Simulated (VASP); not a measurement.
## Ni3BI: single point with PBE

The system is Ni3BI.

```
I Ni B
1.0
     4.17970    0.00000    0.00000
     0.00000    4.17970    0.00000
     0.00000    0.00000    4.17970
I Ni B
1 3 1
Cartesian
  0.0000 0.0000 0.0000
  0.0000 2.0898 2.0898
  2.0898 0.0000 2.0898
  2.0898 2.0898 0.0000
  2.0898 2.0898 2.0898
```

* Program: VASP 6.6.1
* Task: single point
* Functional: PBE
* Potentials or basis: VASP PAW PBE potentials, release 64 (I, Ni, B)
* Cutoff: 520 eV
* k mesh: 6 × 6 × 6
* Occupations: methfessel-paxton, width 0.0355 eV
* Spin: no spin polarisation
* Dipole correction: no
* k mesh for the DOS: 9 × 9 × 9
* Occupations for the DOS: tetrahedron
* Further INCAR settings: ALGO = Normal; EDIFF = 1e-06

```
Valence electrons inside the program's atomic spheres : I 4.15; Ni 9.15; B 1.75
```

Levels at points of the mesh, in eV from the Fermi level:
| k point | band 16 | band 17 | band 18 | band 19 | band 20 | band 21 | band 22 | band 23 | band 24 |
| --- | --- | --- | --- | --- | --- | --- | --- | --- | --- |
| (0.00, 0.00, 0.00) | -1.27 | -0.86 | -0.86 | -0.86 | -0.56 | -0.04 | -0.04 | -0.04 | 2.86 |

Run time: 63 s on 1 thread of Intel Xeon 8481C (shared host), peak memory 0.21 GiB.

Caveat: spin-orbit coupling is left out, which moves the levels of the heavy elements; the run has no spin polarisation. Spin polarisation is off, so any magnetic state and its effect on volume and gap are missing.
